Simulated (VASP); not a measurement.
# Sr (P6/mmm) in VASP: a series of runs

The runs below take Sr through relaxation of shape and atoms at fixed volume, single point, with PBE.

Everything below comes from runs of VASP 6.6.1. Logs are shortened: lines on timing, memory, paths and dates and some standing lists are left out, and cuts for length are marked.

## (1) The cell of the first run

The structure is hexagonal, space group P6/mmm (No. 191). Conventional cell: a = 3.969 Å, b = 3.969 Å, c = 3.710 Å, α = 90.00°, β = 90.00°, γ = 120.00°. Sr (site symmetry 6/mmm) has 8 Sr at 3.71 to 3.97 Å within 4.9 Å.

This isn't the form of Sr at room conditions, which is fcc.

## (2) Relaxation of shape and atoms at fixed volume, PBE

INCAR reads:

```
PREC = Accurate ; ENCUT = 500
EDIFF = 1E-7 ; ISMEAR = -1
SIGMA = 0.05 ; LREAL = F
LASPH = T ; NELM = 120
ALGO = Normal ; ISIF = 4
LWAVE = F ; LCHARG = F
GGA = PE ; IBRION = 2
NSW = 50 ; EDIFFG = -0.005
GGA_COMPAT = F ; NELMIN = 4
```

KPOINTS reads:

```
regular mesh
0
Gamma
  11 11 10
```

POSCAR reads:

```
Sr
1.0
    3.9687557552      0.0000000000      0.0000000000
   -1.9843778776      3.4370433054      0.0000000000
    0.0000000000      0.0000000000      3.7098312404
Sr
1
Direct
    0.0000000000      0.0000000000      0.0000000000
```

Potentials or basis: VASP PAW PBE potentials, release 64 (Sr_sv).

Run with:

```sh
> cat potpaw_PBE.64/Sr_sv/POTCAR > POTCAR
> mpirun -np 1 vasp_std > vasp.out
```

OUTCAR:

```text
PREC = Accurate
   ENCUT = 500
   EDIFF = 1E-7
   ISMEAR = -1
   LREAL = F
   LASPH = T
   NELM = 120
   ISIF = 4
   GGA = PE
   IBRION = 2
   NSW = 50
   EDIFFG = -0.005
   NELMIN = 4

 ion  position               nearest neighbor table
   1  0.000  0.000  0.000-

  LATTYP: Found a hexagonal cell.
 ALAT       =     3.9687557552
 C/A-ratio  =     0.9347592720

  Lattice vectors:

 A1 = (   3.9687557552,   0.0000000000,   0.0000000000)
 A2 = (  -1.9843778776,   3.4370433054,   0.0000000000)
 A3 = (   0.0000000000,   0.0000000000,   3.7098312404)

Analysis of symmetry for initial positions (statically):
=====================================================================
 Subroutine PRICEL returns:
 Original cell was already a primitive cell.

 Routine SETGRP: Setting up the symmetry group for a
 hexagonal supercell.

 Subroutine GETGRP returns: Found 24 space group operations
 (whereof 24 operations were pure point group operations)
 out of a pool of 24 trial point group operations.

The static configuration has the point symmetry D_6h.

Analysis of symmetry for dynamics (positions and initial velocities):
=====================================================================
 Subroutine PRICEL returns:
 Original cell was already a primitive cell.

 Routine SETGRP: Setting up the symmetry group for a
 hexagonal supercell.

 Subroutine GETGRP returns: Found 24 space group operations
 (whereof 24 operations were pure point group operations)
 out of a pool of 24 trial point group operations.

The dynamic configuration has the point symmetry D_6h.

 Subroutine INISYM returns: Found 24 space group operations
 (whereof 24 operations are pure point group operations),
 and found     1 'primitive' translations

----------------------------------------------------------------------------------------
[... 143 lines left out ...]

  FORCE on cell =-STRESS in cart. coord.  units (eV):
  Direction    XX          YY          ZZ          XY          YZ          ZX
  --------------------------------------------------------------------------------------
  -------------------------------------------------------------------------------------
  Total        0.3226930      0.3226930      0.2483588      0.0000000     -0.0000000      0.0000000
  in kB       10.2166051     10.2166051      7.8631497      0.0000000     -0.0000000      0.0000000
  external PRESSURE =       9.4321200 kB  Pullay stress =       0.0000000 kB

 VOLUME and BASIS-vectors are now :
 -----------------------------------------------------------------------------
  energy-cutoff  :      500.00
  volume of cell :       50.61
      direct lattice vectors                 reciprocal lattice vectors
     3.968755755  0.000000000  0.000000000     0.251968139  0.145473873  0.000000000
    -1.984377878  3.437043305  0.000000000     0.000000000  0.290947745  0.000000000
     0.000000000  0.000000000  3.709831240     0.000000000  0.000000000  0.269554040

 POSITION                                       TOTAL-FORCE (eV/Angst)
 -----------------------------------------------------------------------------------
      0.00000      0.00000      0.00000         0.000000      0.000000      0.000000
 -----------------------------------------------------------------------------------
    total drift:                               -0.000000      0.000000     -0.000000

  FREE ENERGIE OF THE ION-ELECTRON SYSTEM (eV)
  ---------------------------------------------------
  free  energy   TOTEN  =        -1.4089844217 eV

  energy  without entropy=       -1.4024373601  energy(sigma->0) =       -1.40571089

--------------------------------------- Ionic step        2  -------------------------------------------

 number of electron      10.0000000 magnetization

 Free energy of the ion-electron system (eV)
  ---------------------------------------------------
  ext. energy  EPLUGINS =         0.00000000
  ---------------------------------------------------
  free energy    TOTEN  =        -1.40908085 eV

  energy without entropy =       -1.40245774  energy(sigma->0) =       -1.40576929

 E-fermi :   1.7802     XC(G=0):  -7.5974

 val. band max:        1.7706965440   @ k =   0.3636   0.2727   0.1000
 cond. band min:       1.7922679367   @ k =   0.4545   0.0909   0.3000
 fundamental gap:      0.0215713927
 Fermi energy:         1.7801535164

 k-point     1 :       0.0000    0.0000    0.0000
  band No.  band energies     occupation
      1     -34.7863      2.00000
      2     -16.6381      2.00000
      3     -16.6381      2.00000
      4     -16.5929      2.00000
      5      -1.8475      2.00000
      6       2.5692      0.00000
      7       4.2221      0.00000
      8       4.2221      0.00000
      9       7.2611      0.00000
[... 265 lines left out ...]
 k-point    24 :       0.1818    0.0909    0.1000
  band No.  band energies     occupation
      1     -34.7719      2.00000
      2     -16.7767      2.00000
      3     -16.6741      2.00000
      4     -16.6160      2.00000
      5      -0.7855      2.00000
      6       2.9747      0.00000
      7       3.1053      0.00000
      8       5.1140      0.00000
      9       5.7426      0.00000

 [... further k-points ...]
[... 5 lines left out ...]
  --------------------------------------------------------------------------------------
  -------------------------------------------------------------------------------------
  Total        0.2974053      0.2974053      0.2911495      0.0000000      0.0000000      0.0000000
  in kB        9.4159847      9.4159847      9.2179220      0.0000000      0.0000000      0.0000000
  external PRESSURE =       9.3499638 kB  Pullay stress =       0.0000000 kB

 VOLUME and BASIS-vectors are now :
 -----------------------------------------------------------------------------
  energy-cutoff  :      500.00
  volume of cell :       50.61
      direct lattice vectors                 reciprocal lattice vectors
     3.973505531  0.000000000  0.000000000     0.251666946  0.145299979  0.000000000
    -1.986752765  3.441156732 -0.000000000     0.000000000  0.290599958  0.000000000
     0.000000000 -0.000000000  3.700967362     0.000000000  0.000000000  0.270199627

 POSITION                                       TOTAL-FORCE (eV/Angst)
 -----------------------------------------------------------------------------------
      0.00000      0.00000      0.00000        -0.000000      0.000000      0.000000
 -----------------------------------------------------------------------------------
    total drift:                               -0.000000      0.000000     -0.000000

  FREE ENERGIE OF THE ION-ELECTRON SYSTEM (eV)
  ---------------------------------------------------
  free  energy   TOTEN  =        -1.4090808455 eV

  energy  without entropy=       -1.4024577361  energy(sigma->0) =       -1.40576929

 reached required accuracy - stopping structural energy minimisation
```

Wall time 45 s (1 thread of Intel Xeon 8481C, shared host); peak memory 0.19 GiB.

What came out:

```yaml
Free_energy: -1.4091 eV
Energy_gained_by_relaxing: 0.1 meV/atom
Ionic_steps: 2
Pressure_after_relaxing: 0.9 GPa
Band_gap_on_the_k_mesh: zero (bands 5 and 6 overlap by 0.43 eV)
```

Final structure:
```
CELL_PARAMETERS angstrom
3.97351 0.00000 0.00000
-1.98675 3.44116 0.00000
0.00000 0.00000 3.70097
ATOMIC_POSITIONS crystal
Sr 0.00000 0.00000 0.00000
```

## (3) Single point, PBE

This run uses another cell than the first one, of 41.80 Å³/atom.

INCAR reads:

```
ALGO = Normal
EDIFF = 1E-6
ENCUT = 500
GGA = PE
GGA_COMPAT = F
ISIF = 2
ISMEAR = -1
LASPH = T
LCHARG = F
LREAL = F
LWAVE = F
NBANDS = 11
NELM = 120
PREC = Accurate
SIGMA = 0.05
```

KPOINTS reads:

```
k-points
0
Gamma
  11 11 10
```

POSCAR reads:

```
Sr
1.0
    3.7467869239      0.0000000000      0.0000000000
   -1.8733934619      3.2448126587      0.0000000000
    0.0000000000      0.0000000000      3.4385130114
Sr
1
Direct
    0.0000000000      0.0000000000      0.0000000000
```

Potentials or basis: VASP PAW PBE potentials, release 64 (Sr_sv).

Run with:

```sh
> cat potpaw_PBE.64/Sr_sv/POTCAR > POTCAR
> mpirun -np 1 vasp_std > vasp.out
```

OUTCAR:

```text
EDIFF = 1E-6
   ENCUT = 500
   GGA = PE
   ISIF = 2
   ISMEAR = -1
   LASPH = T
   LREAL = F
   NELM = 120
   PREC = Accurate

 ion  position               nearest neighbor table
   1  0.000  0.000  0.000-

  LATTYP: Found a hexagonal cell.
 ALAT       =     3.7467869239
 C/A-ratio  =     0.9177231268

  Lattice vectors:

 A1 = (   3.7467869239,   0.0000000000,   0.0000000000)
 A2 = (  -1.8733934619,   3.2448126587,   0.0000000000)
 A3 = (   0.0000000000,   0.0000000000,   3.4385130114)

Analysis of symmetry for initial positions (statically):
=====================================================================
 Subroutine PRICEL returns:
 Original cell was already a primitive cell.

 Routine SETGRP: Setting up the symmetry group for a
 hexagonal supercell.

 Subroutine GETGRP returns: Found 24 space group operations
 (whereof 24 operations were pure point group operations)
 out of a pool of 24 trial point group operations.

The static configuration has the point symmetry D_6h.

Analysis of symmetry for dynamics (positions and initial velocities):
[... 155 lines left out ...]
  energy without entropy =       -1.27493066  energy(sigma->0) =       -1.27767277

 E-fermi :   2.5417     XC(G=0):  -8.2254

 val. band max:        2.5360482875   @ k =   0.4545   0.0909   0.3000
 cond. band min:       2.5903840975   @ k =   0.3636   0.2727   0.1000
 fundamental gap:      0.0543358100
 Fermi energy:         2.5416547768

 k-point     1 :       0.0000    0.0000    0.0000
  band No.  band energies     occupation
      1     -33.7866      2.00000
      2     -15.5516      2.00000
      3     -15.5516      2.00000
      4     -15.4488      2.00000
      5      -1.3202      2.00000
      6       3.2317      0.00000
      7       5.1255      0.00000
      8       5.1255      0.00000
      9       8.9357      0.00000
     10       8.9357      0.00000
     11      10.6443      0.00000
[... 309 lines left out ...]
 k-point    24 :       0.1818    0.0909    0.1000
  band No.  band energies     occupation
      1     -33.7553      2.00000
      2     -15.7980      2.00000
      3     -15.6134      2.00000
      4     -15.4964      2.00000
      5      -0.0663      2.00000
      6       3.7195      0.00000
      7       3.9119      0.00000
      8       6.2411      0.00000
      9       7.0870      0.00000
     10       8.1629      0.00000
     11      11.9833      0.00000

 [... further k-points ...]
[... 5 lines left out ...]
  --------------------------------------------------------------------------------------
  -------------------------------------------------------------------------------------
  Total        1.0651052      1.0651052      1.0689389      0.0000000     -0.0000000      0.0000000
  in kB       40.8210148     40.8210148     40.9679435      0.0000000     -0.0000000      0.0000000
  external PRESSURE =      40.8699910 kB  Pullay stress =       0.0000000 kB

 VOLUME and BASIS-vectors are now :
 -----------------------------------------------------------------------------
  energy-cutoff  :      500.00
  volume of cell :       41.80
      direct lattice vectors                 reciprocal lattice vectors
     3.746786924  0.000000000  0.000000000     0.266895348  0.154092101  0.000000000
    -1.873393462  3.244812659  0.000000000     0.000000000  0.308184202  0.000000000
     0.000000000  0.000000000  3.438513011     0.000000000  0.000000000  0.290823387

 POSITION                                       TOTAL-FORCE (eV/Angst)
 -----------------------------------------------------------------------------------
      0.00000      0.00000      0.00000         0.000000      0.000000      0.000000
 -----------------------------------------------------------------------------------
    total drift:                               -0.000000     -0.000000     -0.000000

  FREE ENERGIE OF THE ION-ELECTRON SYSTEM (eV)
  ---------------------------------------------------
  free  energy   TOTEN  =        -1.2804148834 eV

  energy  without entropy=       -1.2749306601  energy(sigma->0) =       -1.27767277
```

OSZICAR:

```text
N       E                     dE             d eps       ncg     rms          rms(c)
DAV:   1     0.330771787837E+02    0.33077E+02   -0.48240E+03  2112   0.783E+02
DAV:   2    -0.833520642391E-02   -0.33086E+02   -0.32444E+02  2544   0.153E+02
DAV:   3    -0.123670455177E+01   -0.12284E+01   -0.12195E+01  2922   0.222E+01
DAV:   4    -0.129265059812E+01   -0.55946E-01   -0.55863E-01  2815   0.426E+00
DAV:   5    -0.129387772946E+01   -0.12271E-02   -0.12271E-02  2956   0.481E-01    0.134E+01
DAV:   6    -0.128484970255E+01    0.90280E-02   -0.97023E-03  2833   0.863E-01    0.776E+00
DAV:   7    -0.128010761271E+01    0.47421E-02   -0.21495E-02  2785   0.120E+00    0.228E-01
DAV:   8    -0.128037323369E+01   -0.26562E-03   -0.77311E-04  2881   0.193E-01    0.753E-02
DAV:   9    -0.128041206321E+01   -0.38830E-04   -0.48855E-05  2900   0.494E-02    0.293E-02
DAV:  10    -0.128041496714E+01   -0.29039E-05   -0.68346E-06  2491   0.195E-02    0.848E-03
DAV:  11    -0.128041488337E+01    0.83769E-07   -0.32499E-07  1546   0.373E-03
   1 F= -.12804149E+01 E0= -.12776728E+01  d E =-.548422E-02
```

Wall time 31 s (1 thread of Intel Xeon 8481C, shared host); peak memory 0.18 GiB.

Results:

```
Free energy            : -1.2804 eV
Pressure               : 4.1 GPa
Band gap on the k mesh : zero (bands 5 and 6 overlap by 0.41 eV)
```

Levels at points of the mesh, in eV from the Fermi level:
| k point | band 3 | band 4 | band 5 | band 6 | band 7 | band 8 |
| --- | --- | --- | --- | --- | --- | --- |
| (0.00, 0.00, 0.00) | -18.09 | -17.99 | -3.86 | 0.69 | 2.58 | 2.58 |
| (0.00, 0.00, 0.50) | -18.02 | -18.02 | -1.16 | 0.17 | 3.33 | 3.33 |

Caveat: the cell stands under pressure.

The gap in the log of VASP goes by the Fermi energy; the results here count the filled bands.